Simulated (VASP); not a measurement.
Set up this calculation in VASP 6.6.1, as the native input.

```yaml
Task: single point
Functional: PBEsol
Potentials_or_basis: VASP PAW PBE potentials, release 64 (Hf_pv, N)
Cutoff: 600 eV
k_mesh: 12 × 12 × 12
Occupations: gaussian, width 0.02 eV
Spin: no spin polarisation
Dipole_correction: no
Further_INCAR_settings: ALGO = Normal; EDIFF = 1e-06; NBANDS = 34
```

The structure of Hf3N4 lies in POSCAR:

```
Hf3N4
1.0
    1.6922733504      0.9770344744      8.3155106068
   -1.6922733504      0.9770344744      8.3155106068
    0.0000000000     -1.9540689489      8.3155106068
Hf N
3 4
Direct
    0.2222797567      0.2222797567      0.2222797567
    0.7777202433      0.7777202433      0.7777202433
    0.0000000000      0.0000000000      0.0000000000
    0.6216727145      0.6216727145      0.6216727145
    0.8676170388      0.8676170388      0.8676170388
    0.1323829612      0.1323829612      0.1323829612
    0.3783272855      0.3783272855      0.3783272855
```

These files were run (other wordings do the same):

INCAR

```
PREC = Accurate ; ENCUT = 600
EDIFF = 1E-6 ; ISMEAR = 0
SIGMA = 0.02 ; LREAL = F
LASPH = T ; NELM = 120
ALGO = Normal ; ISIF = 2
LWAVE = F ; LCHARG = F
GGA = PS ; NBANDS = 34
GGA_COMPAT = F
```

KPOINTS

```
Automatic mesh
0
Gamma
  12 12 12
```

Potentials or basis: VASP PAW PBE potentials, release 64 (Hf_pv, N).

Launch:

```sh
$ cat potpaw_PBE.64/Hf_pv/POTCAR potpaw_PBE.64/N/POTCAR > POTCAR
$ mpirun -np 1 vasp_std > vasp.out
```

Results of the run:

```yaml
Pressure: -2.0 GPa
Largest_force: 0.073 eV/Å
Band_gap_on_the_k_mesh: 0.97 eV (least direct gap 1.41 eV)
```

Caveat: the PAW data sets were made with another functional, which shifts forces and pressure a little; spin-orbit coupling is left out, which moves the levels of the heavy elements.

Run time: 100 min on 1 thread of Intel Xeon 8259CL, on a shared host, peak memory 1 GiB.
